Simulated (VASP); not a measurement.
# PtSO in VASP: a series of runs, part 2 of 2

VASP 6.6.1. The steps go on from the part before.

## 3. Single point, PBEsol

This run uses another cell than the first one.

Contents of INCAR:

```
SYSTEM = PtSO
PREC = Accurate
ENCUT = 520
EDIFF = 1E-6
ISMEAR = -1
SIGMA = 0.02
LREAL = .False.
LASPH = .True.
NELM = 80
ALGO = Normal
ISIF = 2
LWAVE = .False.
LCHARG = .False.
LDIPOL = .True.
IDIPOL = 3
DIPOL = 0.5 0.5 0.305
GGA = PS
NBANDS = 18
```

Contents of KPOINTS:

```
Automatic mesh
0
Gamma
  12 12 1
  0 0 0
```

Contents of POSCAR:

```
PtSO
1.0
    3.3385724817      0.0000000000      0.0000000000
   -1.6692862408      2.8912885815      0.0000000000
    0.0000000000      0.0000000000     29.5033824832
Pt O S
1 1 1
Direct
    0.3333333333      0.6666666667      0.3043187501
    0.6666666667      0.3333333333      0.3455289695
    0.6666666667      0.3333333333      0.2653015862
```

Potentials or basis: VASP PAW PBE potentials, release 64 (Pt, O, S).

Started as:

```console
> cat potpaw_PBE.64/Pt/POTCAR potpaw_PBE.64/O/POTCAR potpaw_PBE.64/S/POTCAR > POTCAR
> mpirun -np 1 vasp_std > vasp.out
```

OUTCAR:

```text
SYSTEM = PtSO
   PREC = Accurate
   ENCUT = 520
   EDIFF = 1E-6
   ISMEAR = -1
   LREAL = .False.
   LASPH = .True.
   NELM = 80
   ISIF = 2
   GGA = PS

 ion  position               nearest neighbor table
   1  0.333  0.667  0.304-   3 2.25   3 2.25   3 2.25   2 2.28   2 2.28   2 2.28
   2  0.667  0.333  0.346-   1 2.28   1 2.28   1 2.28   3 2.37
   3  0.667  0.333  0.265-   1 2.25   1 2.25   1 2.25   2 2.37

  LATTYP: Found a hexagonal cell.
 ALAT       =     3.3385724817
 C/A-ratio  =     8.8371250422

  Lattice vectors:

 A1 = (   3.3385724817,   0.0000000000,   0.0000000000)
 A2 = (  -1.6692862408,   2.8912885815,   0.0000000000)
 A3 = (   0.0000000000,   0.0000000000,  29.5033824832)

Analysis of symmetry for initial positions (statically):
=====================================================================
 Subroutine PRICEL returns:
 Original cell was already a primitive cell.

 Routine SETGRP: Setting up the symmetry group for a
 hexagonal supercell.

 Subroutine GETGRP returns: Found  6 space group operations
 (whereof  6 operations were pure point group operations)
 out of a pool of 24 trial point group operations.

The static configuration has the point symmetry C_3v.

Analysis of symmetry for dynamics (positions and initial velocities):
=====================================================================
 Subroutine PRICEL returns:
 Original cell was already a primitive cell.

 Routine SETGRP: Setting up the symmetry group for a
 hexagonal supercell.

 Subroutine GETGRP returns: Found  6 space group operations
 (whereof  6 operations were pure point group operations)
 out of a pool of 24 trial point group operations.

The dynamic configuration has the point symmetry C_3v.

 Subroutine INISYM returns: Found  6 space group operations
 (whereof  6 operations are pure point group operations),
 and found     1 'primitive' translations

[... 115 lines left out ...]
   GGA     = PS    functional components
   LHFCALC =     F    Hartree Fock is set to
   AEXX    =    0.0000 exact exchange contribution
   IVDW    =     0    specifies the selected vdW correction
   LEPSILON=     F    determine dielectric tensor
   LRPA    =     F    only Hartree local field effects (RPA)
 non-spin polarized calculation
  energy-cutoff  :      520.00
  volume of cell :      284.79
 maximum number of plane-waves:      7700
 NGX is ok and might be reduce to    28
   NGX = 13   NGY = 13   NGZ =109

 dipolmoment           0.000000      0.000000     -0.000002 electrons x Angstroem

 number of electron      21.9999999 magnetization

 dipolmoment           0.000000      0.000000      0.169844 electrons x Angstroem

 Free energy of the ion-electron system (eV)
  ---------------------------------------------------
  ext. energy  EPLUGINS =         0.00000000
  ---------------------------------------------------
  free energy    TOTEN  =       -15.57528032 eV

  energy without entropy =      -15.57528019  energy(sigma->0) =      -15.57528025

 E-fermi :  -3.9830     XC(G=0):  -2.1407

 val. band max:       -4.2494025740   @ k =   0.0833   0.0833   0.0000
 cond. band min:      -3.7129054623   @ k =   0.1667   0.1667   0.0000
 fundamental gap:      0.5364971116
 Fermi energy:        -3.9830148539

 k-point     1 :       0.0000    0.0000    0.0000
  band No.  band energies     occupation
      1     -21.9459      2.00000
      2     -19.0678      2.00000
      3     -11.1636      2.00000
      4     -10.6875      2.00000
      5     -10.6875      2.00000
      6      -8.7993      2.00000
[... 376 lines left out ...]
      5      -9.4424      2.00000
      6      -8.8154      2.00000
[... 10 lines left out ...]
     17       5.4713      0.00000
     18       5.7945      0.00000

------------------------ aborting loop because EDIFF is reached ----------------------------------------

 vacuum level on the upper side and lower side of the slab       (xc-potential included)         1.410        -1.661

  FORCE on cell =-STRESS in cart. coord.  units (eV):
  Direction    XX          YY          ZZ          XY          YZ          ZX
  --------------------------------------------------------------------------------------
  -------------------------------------------------------------------------------------
  Total        0.0161181      0.0161181     -0.0202019      0.0000000      0.0000000      0.0000000
  in kB        0.0906776      0.0906776     -0.1136527      0.0000000      0.0000000      0.0000000
  external PRESSURE =       0.0225675 kB  Pullay stress =       0.0000000 kB

 VOLUME and BASIS-vectors are now :
 -----------------------------------------------------------------------------
  energy-cutoff  :      520.00
  volume of cell :      284.79
      direct lattice vectors                 reciprocal lattice vectors
     3.338572482  0.000000000  0.000000000     0.299529217  0.172933274  0.000000000
    -1.669286241  2.891288582  0.000000000     0.000000000  0.345866548  0.000000000
     0.000000000  0.000000000 29.503382483     0.000000000  0.000000000  0.033894419

 POSITION                                       TOTAL-FORCE (eV/Angst)
 -----------------------------------------------------------------------------------
     -0.00000      1.92753      8.97843        -0.000000      0.000000     -0.006515
      1.66929      0.96376     10.19427         0.000000      0.000000      0.008857
      1.66929      0.96376      7.82729        -0.000000     -0.000000     -0.002342
 -----------------------------------------------------------------------------------
    total drift:                                0.000000     -0.000000     -0.000453

  FREE ENERGIE OF THE ION-ELECTRON SYSTEM (eV)
  ---------------------------------------------------
  free  energy   TOTEN  =       -15.5752803152 eV

  energy  without entropy=      -15.5752801919  energy(sigma->0) =      -15.57528025

 vacuum level on the upper side and lower side of the slab         3.387         0.243
```

OSZICAR:

```text
N       E                     dE             d eps       ncg     rms          rms(c)
DAV:   1     0.189406900166E+03    0.18941E+03   -0.73076E+03   684   0.872E+02
DAV:   2     0.659479129069E+01   -0.18281E+03   -0.16753E+03  1064   0.179E+02
DAV:   3    -0.186109533038E+02   -0.25206E+02   -0.24573E+02   874   0.822E+01
[... 19 lines left out ...]
DAV:  23    -0.155752724638E+02   -0.56490E-05   -0.17751E-06   638   0.744E-03    0.290E-03
DAV:  24    -0.155752760237E+02   -0.35599E-05   -0.56411E-07   656   0.495E-03    0.477E-03
DAV:  25    -0.155752781048E+02   -0.20811E-05   -0.34248E-07   646   0.324E-03    0.383E-03
DAV:  26    -0.155752793493E+02   -0.12446E-05   -0.29959E-07   640   0.325E-03    0.161E-03
DAV:  27    -0.155752803152E+02   -0.96587E-06   -0.53752E-08   634   0.133E-03
   1 F= -.15575280E+02 E0= -.15575280E+02  d E =-.123298E-06
```

stdout:

```text
POSCAR found type information on POSCAR PtO S
 POSCAR found :  3 types and       3 ions
 scaLAPACK will be used
 -----------------------------------------------------------------------------
|                                                                             |
|                                                                             |
|     You enforced a specific xc type in the INCAR file but a different       |
|     I HOPE YOU KNOW WHAT YOU ARE DOING!                                     |
|                                                                             |
 -----------------------------------------------------------------------------

 LDA part: xc-table for (Slater+PW92), standard interpolation
 POSCAR, INCAR and KPOINTS ok, starting setup
 FFT: planning ... GRIDC
 FFT: planning ... GRID_SOFT
 FFT: planning ... GRID
 WAVECAR not read
 entering main loop
```

Wall time 4.8 min (1 thread of Intel Xeon Platinum 8259CL at 2.50GHz (Skylake/Cascade Lake), shared host); peak memory 0.49 GiB.

Results:

```
Free energy            : -15.5753 eV
Largest force          : 0.009 eV/Å
Band gap on the k mesh : 0.54 eV (least direct gap 0.76 eV)
```

Forces in eV/Å, atoms in the order of the input:
```
Pt   0.000  0.000 -0.007
O    0.000  0.000  0.009
S    0.000  0.000 -0.002
```

Caveat: the PAW data sets were made with another functional, which shifts forces and pressure a little; spin-orbit coupling is left out, which moves the levels of the heavy elements.
